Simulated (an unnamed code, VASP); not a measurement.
TiGa2S4: VASP beside the unnamed code

The input INCAR:

```
SYSTEM = TiGa2S4
  PREC = Accurate
  ENCUT = 500
  EDIFF = 1E-6
  ISMEAR = 0
  SIGMA = 0.1
  LREAL = .FALSE.
  LASPH = .TRUE.
  NELM = 200
  ALGO = Normal
  ISIF = 2
  LWAVE = .FALSE.
  LCHARG = .TRUE.
  ISPIN = 2
  MAGMOM = 1 1 0 0 0 0 0 0 0 0 0 0 0 0
  LORBIT = 11
  LMAXMIX = 4
  GGA = PE
  LELF = .TRUE.
  LVHAR = .TRUE.
  NBANDS = 79
  GGA_COMPAT = .FALSE.
```

File KPOINTS:

```
regular mesh
0
G
  4 4 4
  0 0 0
```

The input POSCAR:

```
TiGa2S4
1.0
    0.0000000000      5.1956181758      5.1956181758
    5.1956181758      0.0000000000      5.1956181758
    5.1956181758      5.1956181758      0.0000000000
Ti Ga S
2 4 8
Direct
    0.0000000000      0.0000000000      0.0000000000
    0.2500000000      0.2500000000      0.2500000000
    0.1250000000      0.6250000000      0.6250000000
    0.6250000000      0.1250000000      0.6250000000
    0.6250000000      0.6250000000      0.6250000000
    0.6250000000      0.6250000000      0.1250000000
    0.3895306343      0.8701564552      0.8701564552
    0.8701564552      0.8701564552      0.3895306343
    0.8701564552      0.3895306343      0.8701564552
    0.8701564552      0.8701564552      0.8701564552
    0.3798435448      0.8604693657      0.3798435448
    0.3798435448      0.3798435448      0.8604693657
    0.3798435448      0.3798435448      0.3798435448
    0.8604693657      0.3798435448      0.3798435448
```

Input for the unnamed code:

```yaml
crystal:
  lattice:
    - [0.0, 5.1956181758, 5.1956181758]
    - [5.1956181758, 0.0, 5.1956181758]
    - [5.1956181758, 5.1956181758, 0.0]
  atoms:
    - { symbol: Ti, position: [0.0, 0.0, 0.0], spin: 1.0 }
    - { symbol: Ti, position: [0.25, 0.25, 0.25], spin: 1.0 }
    - { symbol: Ga, position: [0.125, 0.625, 0.625] }
    - { symbol: Ga, position: [0.625, 0.125, 0.625] }
    - { symbol: Ga, position: [0.625, 0.625, 0.625] }
    - { symbol: Ga, position: [0.625, 0.625, 0.125] }
    - { symbol: S, position: [0.3895306343, 0.8701564552, 0.8701564552] }
    - { symbol: S, position: [0.8701564552, 0.8701564552, 0.3895306343] }
    - { symbol: S, position: [0.8701564552, 0.3895306343, 0.8701564552] }
    - { symbol: S, position: [0.8701564552, 0.8701564552, 0.8701564552] }
    - { symbol: S, position: [0.3798435448, 0.8604693657, 0.3798435448] }
    - { symbol: S, position: [0.3798435448, 0.3798435448, 0.8604693657] }
    - { symbol: S, position: [0.3798435448, 0.3798435448, 0.3798435448] }
    - { symbol: S, position: [0.8604693657, 0.3798435448, 0.3798435448] }
basis:
  ecutwfc: 420
kpoints:
  mp_grid: { grid: [4, 4, 4] }
hamiltonian:
  xc: pbe
scf:
  occupations: { method: gaussian, width: 0.1 }
  lower_state_search: "off"
output:
  forces: true
  stress: true
  eigenvalues: true
  populations: true
magnetization:
  spin_polarized: true
```

Alike in both runs: task single point; functional PBE; k mesh 4 × 4 × 4; occupations gaussian, width 0.1 eV; collinear spin.

|  | VASP | unnamed code |
| --- | --- | --- |
| version | VASP 6.6.1 | unnamed code |
| potentials or method | VASP PAW PBE potentials, release 64 (Ti_sv, Ga_d, S) | scalar-relativistic, plane waves, PAW |
| plane-wave cutoff (eV) | 500 | 420 |
| valence electrons in the cell | 124 | 124 |

```csv
,VASP,unnamed code,unnamed code less VASP
gap on the k mesh at the Fermi level (eV),none,none,-
pressure (GPa),-0.5,-0.5,-0.01
rms of the force components (eV/Å),0.014,0.014,+0.0002
net moment per atom (μB),0.00,0.00,0.000
```

Atom by atom the forces differ by 0.000 eV/Å (rms over components). A gap of «none» marks a metal or a gap that the smearing closes. With one functional, cell and mesh, what is left measures potentials, basis and numerics. The unnamed code's warnings: seeded moment not kept.

How long it took:

- unnamed code: 119 s of wall time on 1 thread of an AMD EPYC (Zen 3), started by `dft run input.yaml --threads 1 --pin off --max-ram 2560MiB --backend cpu --events-out ev --progress --plain --runs-dir out`.

Each run was timed once on a shared host, so it is rough. A run may also have computed things that aren't shown. The unnamed code was a development build.
